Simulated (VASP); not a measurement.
Here is a VASP 6.6.1 calculation.

INCAR

```
SYSTEM = Ga2Sb2CO
PREC = Accurate
ENCUT = 520
EDIFF = 1E-6
ISMEAR = 0
SIGMA = 0.1
LREAL = .FALSE.
LASPH = .TRUE.
NELM = 60
ALGO = Normal
ISIF = 2
LWAVE = .FALSE.
LCHARG = .FALSE.
LDIPOL = .TRUE.
IDIPOL = 3
DIPOL = 0.5 0.5 0.361
GGA = PE
IVDW = 12
NBANDS = 32
```

File KPOINTS:

```
regular mesh
0
G
  6 6 1
  0 0 0
```

POSCAR

```
Ga2Sb2CO
1.0
    4.3343814621      0.0000000000      0.0000000000
   -2.1671907311      3.7536844559      0.0000000000
    0.0000000000      0.0000000000     23.3197422777
Sb Ga O C
2 2 1 1
Direct
    0.0000000000      0.0000000000      0.1715284823
    0.3333333333      0.6666666667      0.3301590654
    0.3333333333      0.6666666667      0.2094685204
    0.6666666667      0.3333333333      0.3632005095
    0.6666666667      1.0000000000      0.5218643557
    0.6666666667      1.0000000000      0.5711787943
```

Potentials or basis: VASP PAW PBE potentials, release 64 (Sb, Ga_d, O, C).

The run is started by

```console
$ cat potpaw_PBE.64/Sb/POTCAR potpaw_PBE.64/Ga_d/POTCAR potpaw_PBE.64/O/POTCAR potpaw_PBE.64/C/POTCAR > POTCAR
$ mpirun -np 1 vasp_std > vasp.out
```

Estimate the largest force.

0.714 eV/Å.

Predict the dispersion energy per atom.

-0.162 eV.

Estimate the band gap on the k mesh.

0.05 eV (least direct gap 0.14 eV).

Forces on the atoms (eV/Å):
```
Sb  -0.001 -0.002  0.171
Sb  -0.001  0.002 -0.015
Ga   0.000  0.000 -0.148
Ga  -0.001 -0.001  0.018
O    0.005  0.000  0.688
C   -0.002  0.000 -0.714
```

Caveat: spin-orbit coupling is left out, which moves the levels of the heavy elements.

The PBE+D3(BJ) single point behind this (6 atoms in its input) took 3.2 min (wall time) on one MPI rank of Intel Xeon 6975P-C (Granite Rapids). The host was shared with other jobs, which can slow a run.
